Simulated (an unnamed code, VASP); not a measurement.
Ca2TeS in VASP and in the unnamed code

Contents of POSCAR:

```
Ca2TeS
1.0
    4.2973382739      0.0000000000      0.0000000000
    0.0000000000      4.2973382739      0.0000000000
    0.0000000000      0.0000000000      6.0769310608
S Ca Te
1 2 1
Direct
    0.0000000000      0.0000000000      0.0000000000
    0.0000000000      0.0000000000      0.5000000000
    0.5000000000      0.5000000000      0.0000000000
    0.5000000000      0.5000000000      0.5000000000
```

The input INCAR.step1:

```
  ALGO = Normal
  EDIFF = 1E-5
  ENCUT = 400
  GGA = PE
  GGA_COMPAT = False
  ISIF = 2
  ISMEAR = 0
  LASPH = True
  LREAL = False
  LWAVE = True
  NBANDS = 24
  NELM = 120
  PREC = Accurate
  SIGMA = 0.01
```

Contents of INCAR.step2:

```
  AEXX = 0.35
  ALGO = Normal
  EDIFF = 1E-6
  ENCUT = 400
  GGA = PE
  GGA_COMPAT = False
  ISIF = 2
  ISMEAR = 0
  ISTART = 1
  LASPH = True
  LCHARG = True
  LELF = True
  LHFCALC = True
  LREAL = False
  LVHAR = True
  LWAVE = False
  NBANDS = 24
  NELM = 120
  PREC = Accurate
  PRECFOCK = Normal
  SIGMA = 0.01
```

Contents of KPOINTS:

```
k-points
0
Gamma
  4 4 2
```

Input for the unnamed code:

```yaml
crystal:
  lattice:
    - [4.2973382739, 0.0, 0.0]
    - [0.0, 4.2973382739, 0.0]
    - [0.0, 0.0, 6.0769310608]
  atoms:
    - { symbol: S, position: [0.0, 0.0, 0.0] }
    - { symbol: Ca, position: [0.0, 0.0, 0.5] }
    - { symbol: Te, position: [0.5, 0.5, 0.5] }
    - { symbol: Ca, position: [0.5, 0.5, 0.0] }
kpoints:
  mp_grid: { grid: [4, 4, 2] }
hamiltonian:
  xc: { exchange: pbe, correlation: pbe, exx: { coeff: 0.35 } }
scf:
  occupations: { method: fixed }
  n_extra_bands: 5
output:
  forces: true
  stress: true
  eigenvalues: true
```

Alike in both runs: task single point; functional PBE-based global hybrid with 35 % exact exchange with a share of 0.35 of exact exchange; k mesh 4 × 4 × 2; no spin polarisation.

|  | VASP | unnamed code |
| --- | --- | --- |
| version | VASP 6.6.1 | unnamed code |
| potentials or method | VASP PAW PBE potentials, release 64 (S, Ca_sv, Te) | plane waves |
| plane-wave cutoff (eV) | 400 | 420 |
| occupations | gaussian, width 0.01 eV | fixed |
| valence electrons in the cell | 32 | 42 |

```tsv
	VASP	unnamed code	unnamed code less VASP
gap on the k mesh at the Fermi level (eV)	4.03	3.97	-0.057
pressure (GPa)	-0.1	0.0	+0.09
```

VASP's potentials were made for PBE, not for PBE-based global hybrid with 35 % exact exchange. VASP's potentials hold 32 valence electrons a cell and the unnamed code's 42, so a difference there can come from the potentials and not from the codes. The unnamed code's warnings: stress exchange threshold loose, stress scf threshold loose.

The k mesh is coarse, so the values compare programs but aren't converged. Spin-orbit coupling is off throughout.

Cost of the runs:

|  | VASP | unnamed code |
| --- | --- | --- |
| wall time | not given | 30 s |
| run on | 1 core | 4 threads |
| processor | Intel Xeon Platinum 8259CL (Skylake/Cascade Lake) | Arm Neoverse N1 |
| launch command | `mpirun -np 1 vasp_std > vasp.out` | `dft run input.yaml --threads 4 --pin off --max-ram 3686MiB --backend cpu --events-out ev --progress --plain --runs-dir out` |

Each time is that of a single run on a host shared with other jobs, which can slow it. A run may also have computed things that aren't shown. The unnamed code was a development build.
